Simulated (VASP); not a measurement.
A run of VASP 6.6.1:

INCAR

```
SYSTEM = ScRu3
PREC = Accurate ; ENCUT = 520
EDIFF = 1E-7 ; ISMEAR = -1
SIGMA = 0.05 ; LREAL = .FALSE.
LASPH = .TRUE. ; NELM = 100
ALGO = Normal ; ISIF = 2
LWAVE = .FALSE. ; LCHARG = .TRUE.
GGA = PE ; LELF = .TRUE.
LVHAR = .TRUE. ; NBANDS = 34
```

KPOINTS

```
regular mesh
0
G
  6 6 6
  0 0 0
```

Contents of POSCAR:

```
ScRu3
1.0
    3.9384370000      0.0000000000      0.0000000000
    0.0000000000      3.9384370000      0.0000000000
    0.0000000000      0.0000000000      3.9384370000
Ru Sc
3 1
Direct
    0.5000000000      0.5000000000      0.0000000000
    0.5000000000      0.0000000000      0.5000000000
    0.0000000000      0.5000000000      0.5000000000
    0.0000000000      0.0000000000      0.0000000000
```

Potentials or basis: VASP PAW PBE potentials, release 64 (Ru_pv, Sc_sv).

The run is started by

```console
$ cat potpaw_PBE.64/Ru_pv/POTCAR potpaw_PBE.64/Sc_sv/POTCAR > POTCAR
$ mpirun -np 1 vasp_std > vasp.out
```

Hardware: 1 thread of Intel(R) Xeon(R) Platinum 8375C CPU @ 2.90GHz (Ice Lake), with other jobs on the host.

Task: Estimate the wall time of this run.

Result: Wall time 73 s on 1 thread of Intel(R) Xeon(R) Platinum 8375C CPU @ 2.90GHz (Ice Lake), on a shared host, peak memory 0.18 GiB. Counts: scf iterations 14, k points 20.
